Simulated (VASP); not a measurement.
# InAs (P1) in VASP: single point with PBE

Aim: the single point of InAs with PBE.

Program: VASP 6.6.1. These are calculated values, not measurements. Logs are shortened: lines on timing, memory, paths and dates and some standing lists are left out, and cuts for length are marked.

## (1) The cell of the first run

The typed cell holds 16 atoms: a = 8.640 Å, b = 8.640 Å, c = 8.640 Å, α = 60.00°, β = 60.00°, γ = 60.00°.

## (2) Single point, PBE

Contents of INCAR:

```
ALGO = Normal ; EDIFF = 1E-6
ENCUT = 520 ; GGA = PE
ISIF = 2 ; ISMEAR = -1
LASPH = True ; LCHARG = False
LREAL = Auto ; LWAVE = False
NBANDS = 86 ; NELM = 60
PREC = Accurate ; SIGMA = 0.02
```

Contents of KPOINTS:

```
k-points
0
Gamma
  2 2 2
```

Contents of POSCAR:

```
InAs
1.0
    0.0000000000      6.1091831863      6.1091831863
    6.1091831863      0.0000000000      6.1091831863
    6.1091831863      6.1091831863      0.0000000000
In As
8 8
Direct
    0.0072964746      0.0025611443     -0.0065572596
    0.0000125221     -0.0055212782      0.5019287205
   -0.0006031903      0.5068679242     -0.0031794758
    0.0001758828      0.4997307180      0.5030141357
    0.4991295738     -0.0027810592      0.0050643431
    0.5029426040      0.0057028082      0.5003402921
    0.5046046101      0.5011666710     -0.0060765898
    0.4996596774      0.4902797000      0.5048860717
    0.1208456151      0.1276036380      0.1281262938
    0.1147676340      0.1283967883      0.6254277182
    0.1292645802      0.6301060031      0.1178691125
    0.1260428729      0.6288654118      0.6193919686
    0.6241346648      0.1197723129      0.1277858228
    0.6328240424      0.1191262363      0.6277726307
    0.6205165051      0.6357245939      0.1208472520
    0.6256429679      0.6254480155      0.6273594003
```

Potentials or basis: VASP PAW PBE potentials, release 64 (In_d, As).

Launch:

```
cat potpaw_PBE.64/In_d/POTCAR potpaw_PBE.64/As/POTCAR > POTCAR
mpirun -np 1 vasp_std > vasp.out
```

OUTCAR:

```text
EDIFF = 1E-6
   ENCUT = 520
   GGA = PE
   ISIF = 2
   ISMEAR = -1
   LASPH = True
   LREAL = Auto
   NELM = 60
   PREC = Accurate

 ion  position               nearest neighbor table
   1  0.007  0.003  0.993-  10 2.60  11 2.63   9 2.63  13 2.70
   2  0.000  0.994  0.502-  12 2.58  14 2.59  10 2.63   9 2.64
   3  0.999  0.507  0.997-  11 2.64  12 2.66  15 2.67   9 2.68
   4  0.000  0.500  0.503-  12 2.62  10 2.62  16 2.64  11 2.72
   5  0.499  0.997  0.005-  15 2.55  13 2.61  14 2.66   9 2.67
   6  0.503  0.006  0.500-  14 2.62  13 2.63  16 2.68  10 2.74
[... 8 lines left out ...]
  15  0.621  0.636  0.121-   5 2.55   7 2.66   3 2.67   8 2.71
  16  0.626  0.625  0.627-   7 2.59   4 2.64   6 2.68   8 2.71

  LATTYP: Found a face centered cubic cell.
 ALAT       =    12.2183663726

  Lattice vectors:

 A1 = (   0.0000000000,   6.1091831863,   6.1091831863)
 A2 = (   6.1091831863,   0.0000000000,   6.1091831863)
 A3 = (   6.1091831863,   6.1091831863,   0.0000000000)

Analysis of symmetry for initial positions (statically):
=====================================================================
 Subroutine PRICEL returns:
 Original cell was already a primitive cell.

 Routine SETGRP: Setting up the symmetry group for a
 face centered cubic supercell.

 Subroutine GETGRP returns: Found  1 space group operations
 (whereof  1 operations were pure point group operations)
 out of a pool of 48 trial point group operations.

The static configuration has the point symmetry C_1 .

Analysis of symmetry for dynamics (positions and initial velocities):
=====================================================================
 Subroutine PRICEL returns:
 Original cell was already a primitive cell.

 Routine SETGRP: Setting up the symmetry group for a
 face centered cubic supercell.

 Subroutine GETGRP returns: Found  1 space group operations
 (whereof  1 operations were pure point group operations)
 out of a pool of 48 trial point group operations.

The dynamic configuration has the point symmetry C_1 .

 Subroutine INISYM returns: Found  1 space group operations
 (whereof  1 operations are pure point group operations),
 and found     1 'primitive' translations

----------------------------------------------------------------------------------------

                                     Primitive cell

  volume of cell :     456.0153

  direct lattice vectors                    reciprocal lattice vectors
     0.000000000  6.109183186  6.109183186    -0.081844002  0.081844002  0.081844002
     6.109183186  0.000000000  6.109183186     0.081844002 -0.081844002  0.081844002
     6.109183186  6.109183186  0.000000000     0.081844002  0.081844002 -0.081844002

  length of vectors
     8.639689717  8.639689717  8.639689717     0.141757969  0.141757969  0.141757969

  position of ions in fractional coordinates (direct lattice)
     0.007296475  0.002561144  0.993442740
     0.000012522  0.994478722  0.501928720
     0.999396810  0.506867924  0.996820524
     0.000175883  0.499730718  0.503014136
     0.499129574  0.997218941  0.005064343
     0.502942604  0.005702808  0.500340292
[... 8 lines left out ...]
     0.620516505  0.635724594  0.120847252
     0.625642968  0.625448015  0.627359400

  ion indices of the primitive-cell ions
   primitive index   ion index
                 1           1
                 2           2
                 3           3
                 4           4
                 5           5
                 6           6
[... 8 lines left out ...]
                15          15
                16          16

----------------------------------------------------------------------------------------

 KPOINTS: k-points

Automatic generation of k-mesh.
 Grid dimensions read from file:
 generate k-points for:    2    2    2

 Generating k-lattice:

  Cartesian coordinates                     Fractional coordinates (reciprocal lattice)
    -0.040922001  0.040922001  0.040922001     0.500000000  0.000000000  0.000000000
     0.040922001 -0.040922001  0.040922001     0.000000000  0.500000000  0.000000000
     0.040922001  0.040922001 -0.040922001     0.000000000  0.000000000  0.500000000

  Length of vectors
     0.070878985  0.070878985  0.070878985

  Shift w.r.t. Gamma in fractional coordinates (k-lattice)
     0.000000000  0.000000000  0.000000000

 Subroutine IBZKPT returns following result:
 ===========================================

 Found      8 irreducible k-points:

 Following reciprocal coordinates:
            Coordinates               Weight
  0.000000  0.000000  0.000000      1.000000
  0.500000  0.000000  0.000000      1.000000
  0.000000  0.500000  0.000000      1.000000
  0.000000  0.000000  0.500000      1.000000
  0.500000  0.500000  0.500000      1.000000
  0.500000  0.500000  0.000000      1.000000
  0.000000  0.500000  0.500000      1.000000
  0.500000  0.000000  0.500000      1.000000
   k-points           NKPTS =      8   k-points in BZ     NKDIM =      8   number of bands    NBANDS=     86
   number of dos      NEDOS =    301   number of ions     NIONS =     16
   total plane-waves  NPLWV = 262144
   dimension x,y,z NGX =    64 NGY =   64 NGZ =   64
   dimension x,y,z NGXF=   128 NGYF=  128 NGZF=  128
   ions per type =               8   8
   NGX,Y,Z   is equivalent  to a cutoff of  12.31, 12.31, 12.31 a.u.
   NGXF,Y,Z  is equivalent  to a cutoff of  24.63, 24.63, 24.63 a.u.
 SYSTEM =  unknown system
   PREC   = accura    normal or accurate (medium, high low for compatibility)
   ISTART =      0    job   : 0-new  1-cont  2-samecut
   ICHARG =      2    charge: 1-file 2-atom 10-const
   ISPIN  =      1    spin polarized calculation?
   LNONCOLLINEAR =      F non collinear calculations
   LSORBIT =      F    spin-orbit coupling
   LASPH  =      T    aspherical Exc in radial PAW
   ENCUT  =  520.0 eV  38.22 Ry    6.18 a.u.  16.06 16.06 16.06*2*pi/ulx,y,z
   NELM   =     60;   NELMIN=  2; NELMDL= -5     # of ELM steps
   EDIFF  = 0.1E-05   stopping-criterion for ELM
   LREAL  =      T    real-space projection
   EDIFFG = 0.1E-04   stopping-criterion for IOM
   NSW    =      0    number of steps for IOM
   IBRION =     -1    ionic relax: 0-MD 1-quasi-New 2-CG
   NFREE  =      0    steps in history (QN), initial steepest desc. (CG)
   ISIF   =      2    stress and relaxation
   ISYM   =      2    0-nonsym 1-usesym 2-fastsym
   POTIM  = 0.5000    time-step for ionic-motion
   TEBEG  =    0.0;   TEEND  =   0.0 temperature during run
   PSTRESS=    0.0 pullay stress
   NELECT =     144.0000    total number of electrons
   NUPDOWN=      -1.0000    fix difference up-down
   EMIN   =  10.00;   EMAX   =-10.00  energy-range for DOS
   EFERMI =   0.00;   METHOD = LEGACY
   ISMEAR =    -1;   SIGMA  =   0.02  broadening in eV -4-tet -1-fermi 0-gaus
   EFERMI_NEDOS =   21; number of points for ismear=-14 and -15
   IALGO  =     38    algorithm
   IMIX   =      4    mixing-type and parameters
     AMIX     =   0.40;   BMIX     =  1.00
     AMIX_MAG =   1.60;   BMIX_MAG =  1.00
  volume/ion in A,a.u.               =      28.50       192.33
  Fermi-wavevector in a.u.,A,eV,Ry     =   1.114814  2.106693 16.909468  1.242811
  Thomas-Fermi vector in A             =   2.251413
   LORBIT       =      0    0 simple, 1 ext, 2 COOP (PROOUT), +10 PAW based schemes
   GGA     = PE    functional components
   LHFCALC =     F    Hartree Fock is set to
   AEXX    =    0.0000 exact exchange contribution
   IVDW    =     0    specifies the selected vdW correction
   LEPSILON=     F    determine dielectric tensor
   LRPA    =     F    only Hartree local field effects (RPA)
 non-spin polarized calculation
  energy-cutoff  :      520.00
  volume of cell :      456.02
 maximum number of plane-waves:     12339
   NGX = 33   NGY = 33   NGZ = 33

 number of electron     144.0000007 magnetization

 Free energy of the ion-electron system (eV)
  ---------------------------------------------------
  ext. energy  EPLUGINS =         0.00000000
  ---------------------------------------------------
  free energy    TOTEN  =       -60.41325510 eV

  energy without entropy =      -60.40626924  energy(sigma->0) =      -60.40976217

 E-fermi :   4.2674     XC(G=0):  -8.9389

 val. band max:        4.2431905277   @ k =   0.0000   0.0000   0.0000
 cond. band min:       4.2845173503   @ k =   0.0000   0.0000   0.0000
 fundamental gap:      0.0413268227
 Fermi energy:         4.2673806101

 k-point     1 :       0.0000    0.0000    0.0000
  band No.  band energies     occupation
      1     -10.3463      2.00000
      2     -10.3281      2.00000
      3     -10.3075      2.00000
      4     -10.2634      2.00000
      5     -10.2379      2.00000
      6     -10.2357      2.00000
[... 76 lines left out ...]
     83       6.3787      0.00000
     84       8.0629      0.00000

 k-point     2 :       0.5000    0.0000    0.0000
  band No.  band energies     occupation
      1     -10.3289      2.00000
      2     -10.3163      2.00000
      3     -10.2920      2.00000
      4     -10.2657      2.00000
      5     -10.2439      2.00000
      6     -10.2358      2.00000
[... 76 lines left out ...]
     83       8.3255      0.00000
     84       8.3579      0.00000

 k-point     3 :       0.0000    0.5000    0.0000
  band No.  band energies     occupation
      1     -10.3318      2.00000
      2     -10.3127      2.00000
      3     -10.2917      2.00000
      4     -10.2610      2.00000
      5     -10.2479      2.00000
      6     -10.2314      2.00000
[... 76 lines left out ...]
     83       8.3091      0.00000
     84       8.3841      0.00000

 k-point     4 :       0.0000    0.0000    0.5000
  band No.  band energies     occupation
      1     -10.3364      2.00000
      2     -10.3141      2.00000
      3     -10.2871      2.00000
      4     -10.2643      2.00000
      5     -10.2445      2.00000
      6     -10.2268      2.00000
[... 76 lines left out ...]
     83       8.3330      0.00000
     84       8.3748      0.00000

 k-point     5 :       0.5000    0.5000    0.5000
  band No.  band energies     occupation
      1     -10.3369      2.00000
      2     -10.3122      2.00000
      3     -10.2899      2.00000
      4     -10.2646      2.00000
      5     -10.2366      2.00000
      6     -10.2301      2.00000
[... 76 lines left out ...]
     83       8.3270      0.00000
     84       8.3742      0.00000

 k-point     6 :       0.5000    0.5000    0.0000
  band No.  band energies     occupation
      1     -10.3336      2.00000
      2     -10.3034      2.00000
      3     -10.2901      2.00000
      4     -10.2577      2.00000
      5     -10.2289      2.00000
      6     -10.2229      2.00000
[... 76 lines left out ...]
     83       8.4738      0.00000
     84       8.5549      0.00000

 k-point     7 :       0.0000    0.5000    0.5000
  band No.  band energies     occupation
      1     -10.3287      2.00000
      2     -10.3115      2.00000
      3     -10.2831      2.00000
      4     -10.2579      2.00000
      5     -10.2332      2.00000
      6     -10.2258      2.00000
[... 76 lines left out ...]
     83       8.4821      0.00000
     84       8.5038      0.00000

 k-point     8 :       0.5000    0.0000    0.5000
  band No.  band energies     occupation
      1     -10.3272      2.00000
      2     -10.3141      2.00000
      3     -10.2858      2.00000
      4     -10.2576      2.00000
      5     -10.2349      2.00000
      6     -10.2233      2.00000
[... 76 lines left out ...]
     83       8.4752      0.00000
     84       8.5057      0.00000
 [bands above 84 left out]

------------------------ aborting loop because EDIFF is reached ----------------------------------------

  FORCE on cell =-STRESS in cart. coord.  units (eV):
  Direction    XX          YY          ZZ          XY          YZ          ZX
  --------------------------------------------------------------------------------------
  -------------------------------------------------------------------------------------
  Total        7.8454576      7.7747623      7.5758865      0.0687687     -0.7473994      1.2901411
  in kB       27.5644558     27.3160731     26.6173370      0.2416138     -2.6259347      4.5328186
  external PRESSURE =      27.1659553 kB  Pullay stress =       0.0000000 kB

 VOLUME and BASIS-vectors are now :
 -----------------------------------------------------------------------------
  energy-cutoff  :      520.00
  volume of cell :      456.02
      direct lattice vectors                 reciprocal lattice vectors
     0.000000000  6.109183186  6.109183186    -0.081844002  0.081844002  0.081844002
     6.109183186  0.000000000  6.109183186     0.081844002 -0.081844002  0.081844002
     6.109183186  6.109183186  0.000000000     0.081844002  0.081844002 -0.081844002

 POSITION                                       TOTAL-FORCE (eV/Angst)
 -----------------------------------------------------------------------------------
      6.08477      6.11370      0.06022         0.298020     -0.038695     -0.321577
      9.14183      3.06645      6.07553        -0.040259     -0.066993      0.400479
      9.18631     12.19526      9.20205        -0.003926      0.004016     -0.120156
      6.12595      3.07408      3.05402        -0.205934     -0.372360      0.148614
      6.12313      3.08021      9.14147         0.328486     -0.432802      0.152736
      3.09151      6.12924      3.10741        -0.046047     -0.193530     -0.509828
[... 8 lines left out ...]
      4.62204      4.52913      7.67461        -0.403598      0.625788     -0.591095
      7.65363      7.65482      7.64314        -0.246174     -0.498590      0.103342
 -----------------------------------------------------------------------------------
    total drift:                                0.039009      0.030541      0.003136

  FREE ENERGIE OF THE ION-ELECTRON SYSTEM (eV)
  ---------------------------------------------------
  free  energy   TOTEN  =       -60.4132550970 eV

  energy  without entropy=      -60.4062692447  energy(sigma->0) =      -60.40976217
```

Run time: 5 min. Hardware: 1 thread of Intel Xeon 6975P-C (Granite Rapids), shared host; peak memory 0.64 GiB.

Results:

* Free energy: -60.4133 eV
* Pressure: 2.7 GPa
* Largest force: 0.951 eV/Å
* Band gap on the k mesh: 0.04 eV

Forces in eV/Å, atoms in the order of the input:
```
In   0.298 -0.039 -0.322
In  -0.040 -0.067  0.400
In  -0.004  0.004 -0.120
In  -0.206 -0.372  0.149
In   0.328 -0.433  0.153
In  -0.046 -0.194 -0.510
In   0.098  0.339 -0.268
In   0.078 -0.059  0.596
As  -0.007 -0.113  0.261
As  -0.356  0.313  0.494
As   0.148  0.243 -0.284
As  -0.113  0.385 -0.288
As   0.156  0.047  0.495
As   0.316 -0.183 -0.269
As  -0.404  0.626 -0.591
As  -0.246 -0.499  0.103
```

Caveat: the k points lie up to 0.45 Å⁻¹ apart; the atoms stand as in a frame of molecular dynamics; semilocal functionals underestimate gaps, and a narrow one can read as zero; spin-orbit coupling is left out, which moves the levels of the heavy elements.
